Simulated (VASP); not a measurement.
Write the native input for VASP 6.6.1 that does the following.

- Task: single point
- Functional: PBE
- Potentials or basis: VASP PAW PBE potentials, release 64 (Hf_pv, N)
- Cutoff: 600 eV
- k mesh: 3 × 3 × 3
- Occupations: gaussian, width 0.02 eV
- Spin: no spin polarisation
- Dipole correction: no
- Further INCAR settings: ALGO = Normal; EDIFF = 1e-06; NBANDS = 34

The structure of Hf3N4 lies in POSCAR:

```
Hf3N4
1.0
    1.7095678923      0.9870194828      8.4169554960
   -1.7095678923      0.9870194828      8.4169554960
    0.0000000000     -1.9740389656      8.4169554960
Hf N
3 4
Direct
    0.2219642365      0.2219642365      0.2219642365
    0.7780357635      0.7780357635      0.7780357635
    0.0000000000      0.0000000000      0.0000000000
    0.6218833340      0.6218833340      0.6218833340
    0.8679234864      0.8679234864      0.8679234864
    0.1320765136      0.1320765136      0.1320765136
    0.3781166660      0.3781166660      0.3781166660
```

These files were run (other wordings do the same):

INCAR

```
PREC = Accurate ; ENCUT = 600
EDIFF = 1E-6 ; ISMEAR = 0
SIGMA = 0.02 ; LREAL = F
LASPH = T ; NELM = 120
ALGO = Normal ; ISIF = 2
LWAVE = F ; LCHARG = F
GGA = PE ; NBANDS = 34
GGA_COMPAT = F
```

KPOINTS

```
regular mesh
0
Gamma
  3 3 3
```

Potentials or basis: VASP PAW PBE potentials, release 64 (Hf_pv, N).

Launch:

```sh
$ cat potpaw_PBE.64/Hf_pv/POTCAR potpaw_PBE.64/N/POTCAR > POTCAR
$ mpirun -np 1 vasp_std > vasp.out
```

It gave:

```json
{
 "Pressure": "-2.2 GPa",
 "Largest force": "0.091 eV/Å",
 "Band gap on the k mesh": "1.31 eV (least direct gap 1.51 eV)"
}
```

Caveat: the k points lie up to 0.71 Å⁻¹ apart; spin-orbit coupling is left out, which moves the levels of the heavy elements; an odd mesh through Γ misses points on the zone boundary, where band edges can lie.

It took 4.2 min on 1 thread of AMD EPYC 7R13, on a shared host, peak memory 0.62 GiB.
